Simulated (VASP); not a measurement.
Set up this calculation in VASP 6.6.1, as the native input.

```
Task                   : single point
Functional             : PBEsol
Potentials or basis    : VASP PAW PBE potentials, release 64 (C_h, N_h, H_h)
Cutoff                 : 1000 eV
k mesh                 : 2 × 2 × 1
Occupations            : gaussian, width 0.05 eV
Spin                   : no spin polarisation
Dipole correction      : no
Further INCAR settings : LREAL = Auto; ALGO = Normal; EDIFF = 1e-06; NBANDS = 55; NELMDL = -8
```

The structure of HC18N lies in POSCAR:

```
HC18N
1.0
    7.3980000000      0.0000000000      0.0000000000
   -3.6990000000      6.4068560000      0.0000000000
    0.0000000000      0.0000000000     12.0000000000
C N H
18 1 1
Direct
    0.0051147831     -0.0033543754      0.0823760000
    0.2240475115      0.1091869397      0.0699560833
    0.0095657932      0.3355844114      0.0761687500
    0.2257267180      0.4446705217      0.0656405000
    0.0035575803      0.6674882345      0.0891450000
    0.2223998115      0.7766011910      0.0800283333
    0.3341869010     -0.0015594232      0.0726499167
    0.5548022829      0.1123596347      0.0784764167
    0.3358172863      0.3313853160      0.0671275000
    0.5557112919      0.4426302074      0.0737975833
    0.3366463285      0.6663997131      0.0748395000
    0.5545784608      0.7729733585      0.0867490000
    0.6606221920     -0.0022711608      0.1119852500
    0.9044252614      0.1181868299      0.1044142500
    0.6629006739      0.3288900203      0.0778100000
    0.8904244936      0.4403666947      0.1013407500
    0.6668052006      0.6653278925      0.0841286667
    0.8917621988      0.7773527296      0.0873407500
    0.7889876300      0.0758103507      0.2084910833
    0.8654181675      0.3693602603      0.1946179167
```

One way to write it, as run:

INCAR

```
PREC = Accurate
ENCUT = 1000
EDIFF = 1E-6
ISMEAR = 0
SIGMA = 0.05
LREAL = Auto
LASPH = True
NELM = 120
ALGO = Normal
ISIF = 2
LWAVE = False
LCHARG = False
GGA = PS
NBANDS = 55
GGA_COMPAT = False
NELMDL = -8
```

KPOINTS

```
regular mesh
0
Gamma
  2 2 1
```

Potentials or basis: VASP PAW PBE potentials, release 64 (C_h, N_h, H_h).

Command:

```console
$ cat potpaw_PBE.64/C_h/POTCAR potpaw_PBE.64/N_h/POTCAR potpaw_PBE.64/H_h/POTCAR > POTCAR
$ mpirun -np 1 vasp_std > vasp.out
```

It gave:

```
Largest force          : 0.076 eV/Å
Band gap on the k mesh : 0.32 eV
```

Caveat: the k points lie up to 0.49 Å⁻¹ apart; there is no dipole correction, which matters where the two faces differ; the PAW data sets were made with another functional, which shifts forces and pressure a little.

It took 13 min on 1 thread of AMD EPYC 9R45 96-Core Processor (Zen 5) (shared host), peak memory 1.5 GiB.
